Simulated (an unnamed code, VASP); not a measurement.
# Rh in VASP and in the unnamed code

```
CELL_PARAMETERS angstrom
2.85217 0.00000 0.00000
-1.42608 2.30114 0.00000
0.00000 0.00000 8.03160
ATOMIC_POSITIONS crystal
Rh 0.00000 0.00000 0.00000
Rh 0.33333 0.66667 0.25000
Rh 0.00000 0.00000 0.50000
Rh 0.66667 0.33333 0.75000
```

Change from the starting cell: strain +e along x and -e along y +0.0367, strain +e along z and -e/2 along x and y -0.0733.

Alike in both runs: task single point; functional LDA; k mesh 18 × 18 × 6; occupations gaussian, width 0.15 eV; no spin polarisation.

|  | VASP | unnamed code |
| --- | --- | --- |
| version | VASP 6.6.1 | unnamed code |
| potentials or method | VASP PAW LDA potentials, release 64 (Rh_pv), cutoff 520 eV | scalar-relativistic, plane waves, PAW |
| valence electrons in the cell | 60 | 68 |

|  | VASP | unnamed code | unnamed code less VASP |
| --- | --- | --- | --- |
| gap on the k mesh at the Fermi level (eV) | none | none | - |
| pressure (GPa) | 8.3 | 7.4 | -0.92 |
| traceless stress, the component that is largest in VASP (GPa) | 24.22 | 24.11 | -0.111 |
| rms of the force components (eV/Å) | 0.142 | 0.140 | -0.0024 |

LDA's correlation is that of Perdew and Zunger in VASP and of Perdew and Wang (1992) in the unnamed code. Atom by atom the forces differ by 0.002 eV/Å (rms over components). A gap of «none» marks a metal or a gap that the smearing closes. VASP's potentials hold 60 valence electrons a cell and the unnamed code's 68, so a difference there can come from the potentials and not from the codes.

Cost of the runs:

- unnamed code: 32 s of wall time on 2 threads of an Arm Neoverse N1, started by `dft run input.yaml --threads 2 --pin off --max-ram 4096MiB --backend cpu --events-out ev --progress --plain --runs-dir out`.

Each time is that of a single run on a shared host, so it is rough. A time includes anything else that the run computed. The unnamed code was a development build. These times show the scale of the cost.
